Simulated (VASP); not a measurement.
# LaSBr in VASP: notebook, part 2 of 2

VASP 6.6.1. The steps go on from the part before.

## (3) Single point, PBE+D3(BJ) (biaxial strain +0.070, then relaxed in part)

The input, INCAR:

```
SYSTEM = LaSBr
PREC = Accurate
ENCUT = 400
EDIFF = 1E-6
ISMEAR = 0
SIGMA = 0.02
LREAL = .False.
LASPH = .True.
NELM = 200
ALGO = Normal
ISIF = 2
LWAVE = .False.
LCHARG = .False.
LDIPOL = .True.
IDIPOL = 3
DIPOL = 0.5 0.5 0.500
GGA = PE
IVDW = 12
NBANDS = 19
GGA_COMPAT = .False.
LMAXMIX = 6
NELMDL = -8
```

The input, KPOINTS:

```
regular mesh
0
Gamma
  6 6 1
  0 0 0
```

The input, POSCAR:

```
LaSBr
1.0
    4.6755684495      0.0000000000      0.0000000000
   -2.3377842248      4.0491610544      0.0000000000
    0.0000000000      0.0000000000     32.0000000000
La S Br
1 1 1
Direct
    0.0000000000      0.0000000000      0.5080835390
    0.3333333333      0.6666666667      0.5368595398
    0.6666666667      0.3333333333      0.4550569211
```

Potentials or basis: VASP PAW PBE potentials, release 64 (La, S, Br).

Run with:

```
cat potpaw_PBE.64/La/POTCAR potpaw_PBE.64/S/POTCAR potpaw_PBE.64/Br/POTCAR > POTCAR
mpirun -np 1 vasp_std > vasp.out
```

OUTCAR:

```text
SYSTEM = LaSBr
   PREC = Accurate
   ENCUT = 400
   EDIFF = 1E-6
   ISMEAR = 0
   LREAL = .False.
   LASPH = .True.
   NELM = 200
   ISIF = 2
   GGA = PE
   IVDW = 12
   NELMDL = -8
 IVDW          = 12

 ion  position               nearest neighbor table
   1  0.000  0.000  0.508-   2 2.85   2 2.85   2 2.85   3 3.19   3 3.19   3 3.19
   2  0.333  0.667  0.537-   1 2.85   1 2.85   1 2.85
   3  0.667  0.333  0.455-   1 3.19   1 3.19   1 3.19

  LATTYP: Found a hexagonal cell.
 ALAT       =     4.6755684495
 C/A-ratio  =     6.8440875897

  Lattice vectors:

 A1 = (   4.6755684495,   0.0000000000,   0.0000000000)
 A2 = (  -2.3377842248,   4.0491610544,   0.0000000000)
 A3 = (   0.0000000000,   0.0000000000,  32.0000000000)

Analysis of symmetry for initial positions (statically):
=====================================================================
 Subroutine PRICEL returns:
 Original cell was already a primitive cell.

 Routine SETGRP: Setting up the symmetry group for a
 hexagonal supercell.

 Subroutine GETGRP returns: Found  6 space group operations
 (whereof  6 operations were pure point group operations)
 out of a pool of 24 trial point group operations.

The static configuration has the point symmetry C_3v.

Analysis of symmetry for dynamics (positions and initial velocities):
=====================================================================
 Subroutine PRICEL returns:
 Original cell was already a primitive cell.

 Routine SETGRP: Setting up the symmetry group for a
 hexagonal supercell.

 Subroutine GETGRP returns: Found  6 space group operations
 (whereof  6 operations were pure point group operations)
 out of a pool of 24 trial point group operations.

The dynamic configuration has the point symmetry C_3v.

 Subroutine INISYM returns: Found  6 space group operations
[... 102 lines left out ...]
  volume/ion in A,a.u.               =     201.94      1362.78
  Fermi-wavevector in a.u.,A,eV,Ry     =   0.558079  1.054616  4.237559  0.311452
  Thomas-Fermi vector in A             =   1.592948
   LORBIT       =      0    0 simple, 1 ext, 2 COOP (PROOUT), +10 PAW based schemes
   GGA     = PE    functional components
   LHFCALC =     F    Hartree Fock is set to
   AEXX    =    0.0000 exact exchange contribution
   IVDW    =    12    specifies the selected vdW correction
   LEPSILON=     F    determine dielectric tensor
   LRPA    =     F    only Hartree local field effects (RPA)
 non-spin polarized calculation
 Gauss-broadening in eV      SIGMA  =   0.02
  energy-cutoff  :      400.00
  volume of cell :      605.83
 maximum number of plane-waves:     11091
   NGX = 15   NGY = 15   NGZ =105

 dipolmoment           0.000000      0.000000      0.004692 electrons x Angstroem

 number of electron      23.9999991 magnetization

 dipolmoment           0.000000      0.000000     -0.001828 electrons x Angstroem

 Free energy of the ion-electron system (eV)
  ---------------------------------------------------
  ext. energy  EPLUGINS =         0.00000000
  ---------------------------------------------------
  free energy    TOTEN  =       -16.58835992 eV

  energy without entropy =      -16.58835992  energy(sigma->0) =      -16.58835992

 E-fermi :  -4.8724     XC(G=0):  -1.7088

 val. band max:       -5.0317280122   @ k =   0.3333   0.1667   0.0000
 cond. band min:      -1.8053262895   @ k =   0.3333   0.3333   0.0000
 fundamental gap:      3.2264017227
 Fermi energy:        -4.8723820620

 k-point     1 :       0.0000    0.0000    0.0000
  band No.  band energies     occupation
      1     -36.4581      2.00000
      2     -20.3783      2.00000
      3     -20.0544      2.00000
      4     -20.0544      2.00000
      5     -18.3612      2.00000
      6     -14.9360      2.00000
[... 131 lines left out ...]
      6     -14.5881      2.00000
[... 11 lines left out ...]
     18      -1.5133      0.00000
     19      -1.4037      0.00000

------------------------ aborting loop because EDIFF is reached ----------------------------------------

 vacuum level on the upper side and lower side of the slab       (xc-potential included)        -0.014         0.003

 Edisp (eV)   -0.48279

 E8    (eV) :    -0.2349

  FORCE on cell =-STRESS in cart. coord.  units (eV):
  Direction    XX          YY          ZZ          XY          YZ          ZX
  --------------------------------------------------------------------------------------
  -------------------------------------------------------------------------------------
  Total      -3.26972    -3.26972    -0.05074     0.00000    -0.00000     0.00000
  in kB      -8.64713    -8.64713    -0.13418     0.00000    -0.00000     0.00000
  external pressure =       -5.81 kB  Pullay stress =        0.00 kB

 VOLUME and BASIS-vectors are now :
 -----------------------------------------------------------------------------
  energy-cutoff  :      400.00
  volume of cell :      605.83
      direct lattice vectors                 reciprocal lattice vectors
     4.675568450  0.000000000  0.000000000     0.213877737  0.123482369  0.000000000
    -2.337784225  4.049161054  0.000000000     0.000000000  0.246964738  0.000000000
     0.000000000  0.000000000 32.000000000     0.000000000  0.000000000  0.031250000

 POSITION                                       TOTAL-FORCE (eV/Angst)
 -----------------------------------------------------------------------------------
      0.00000      0.00000     16.25867        -0.000000      0.000000     -0.004181
     -0.00000      2.69944     17.17951         0.000000     -0.000000     -0.006899
      2.33778      1.34972     14.56182        -0.000000     -0.000000      0.011080
 -----------------------------------------------------------------------------------
    total drift:                                0.000000     -0.000000      0.001176

  FREE ENERGIE OF THE ION-ELECTRON SYSTEM (eV)
  ---------------------------------------------------
  free  energy   TOTEN  =       -17.0711548426 eV

  energy  without entropy=      -17.0711548426  energy(sigma->0) =      -17.07115484

 vacuum level on the upper side and lower side of the slab         1.439         1.456
```

OSZICAR:

```text
N       E                     dE             d eps       ncg     rms          rms(c)
DAV:   1     0.252392738818E+03    0.25239E+03   -0.65648E+03   282   0.717E+02
DAV:   2     0.411328712111E+02   -0.21126E+03   -0.20721E+03   492   0.200E+02
DAV:   3    -0.140456082229E+02   -0.55178E+02   -0.54815E+02   325   0.123E+02
[... 20 lines left out ...]
DAV:  24    -0.165883536387E+02   -0.74723E-05   -0.24797E-07   167   0.387E-03    0.345E-04
DAV:  25    -0.165883572037E+02   -0.35650E-05   -0.16089E-07   159   0.238E-03    0.240E-04
DAV:  26    -0.165883583641E+02   -0.11604E-05   -0.64396E-08   145   0.235E-03    0.141E-04
DAV:  27    -0.165883597281E+02   -0.13640E-05   -0.66700E-08   142   0.151E-03    0.710E-05
DAV:  28    -0.165883599172E+02   -0.18907E-06   -0.24186E-08   139   0.152E-03
   1 F= -.17071155E+02 E0= -.17071155E+02  d E =-.101686E-29
```

stdout:

```text
POSCAR found type information on POSCAR LaS Br
 POSCAR found :  3 types and       3 ions
 scaLAPACK will be used
 LDA part: xc-table for (Slater+PW92), standard interpolation
 POSCAR, INCAR and KPOINTS ok, starting setup
 FFT: planning ... GRIDC
 FFT: planning ... GRID_SOFT
 FFT: planning ... GRID
 WAVECAR not read
 entering main loop
```

Wall time 2.2 min (1 thread of Intel Xeon (Emerald Rapids), shared host); peak memory 0.51 GiB.

Results:

```yaml
Free_energy: -17.0712 eV
Largest_force: 0.011 eV/Å
Band_gap_on_the_k_mesh: 3.23 eV (least direct gap 3.26 eV)
Dispersion_energy_per_atom: -0.161 eV
```

Forces on the atoms (eV/Å):
```
La   0.000  0.000 -0.004
S    0.000  0.000 -0.007
Br   0.000  0.000  0.011
```

Levels at points of the mesh, in eV from the valence-band top:
| k point | band 9 | band 10 | band 11 | band 12 | band 13 | band 14 | band 15 | band 16 |
| --- | --- | --- | --- | --- | --- | --- | --- | --- |
| (0.00, 0.00, 0.00) | -1.89 | -0.49 | -0.49 | -0.19 | 3.30 | 3.38 | 3.38 | 3.52 |
| (0.50, 0.00, 0.00) | -1.71 | -0.56 | -0.47 | -0.03 | 3.28 | 3.31 | 3.35 | 3.40 |

Caveat: the cell differs from its parent crystal (biaxial strain +0.070, then relaxed in part); spin-orbit coupling is left out, which moves the levels of the heavy elements.
